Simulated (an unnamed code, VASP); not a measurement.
LuN3O9: VASP beside the unnamed code

```xyz
13
Lattice="14.8300 0.0000 0.0000 0.0000 15.7300 0.0000 0.0000 0.0000 11.1000" Properties=species:S:1:pos:R:3 pbc="T T T"
Lu    6.4421    7.8637    5.5525
O     8.4274    8.1077    6.6050
O     8.4274    7.6197    4.5000
O     9.1397    7.8637    5.5525
O    10.3261    7.8637    5.5525
O     5.2381    9.4610    6.6050
O     5.6608    9.7050    4.5000
O     5.0932   10.2000    5.5525
O     4.5000   11.2274    5.5525
O     5.6607    6.0224    6.6050
N     5.2381    6.2664    4.5000
N     5.0932    5.5274    5.5525
N     4.5000    4.5000    5.5525
```

Alike in both runs: task single point; functional PBE; k mesh 1 × 1 × 1; occupations gaussian, width 0.01 eV; no spin polarisation.

|  | VASP | unnamed code |
| --- | --- | --- |
| version | VASP 6.6.1 | unnamed code |
| potentials or method | VASP PAW PBE potentials, release 64 (Lu, O, N), cutoff 520 eV | scalar-relativistic, plane waves, PAW |
| valence electrons in the cell | 94 | 94 |

|  | VASP | unnamed code | unnamed code less VASP |
| --- | --- | --- | --- |
| gap on the k mesh at the Fermi level (eV) | 3.78 | 3.82 | +0.037 |
| rms of the force components (eV/Å) | 0.724 | 0.442 | -0.2820 |

The functional is the same, so the differences come from potentials, cutoffs and numerics. The unnamed code's warnings: structure snapped to symmetry.

Spin-orbit coupling is off throughout. Noted on VASP's run: the standard files for N, O and F lose accuracy on very short bonds.

Run times:

|  | VASP | unnamed code |
| --- | --- | --- |
| wall time | not given | 4.6 s |
| run on | 1 core | 4 threads |
| processor | AMD EPYC 7R13 | Arm Neoverse V2 |
| launch command | `mpirun -np 1 vasp_gam > vasp.out` | `dft run input.yaml --threads 4 --pin off --max-ram 8192MiB --backend cpu --events-out ev --progress --plain --runs-dir out` |

Each time is that of a single run on a host shared with other jobs, which can slow it. A time includes anything else that the run computed. The unnamed code was a development build. These times show the scale of the cost.
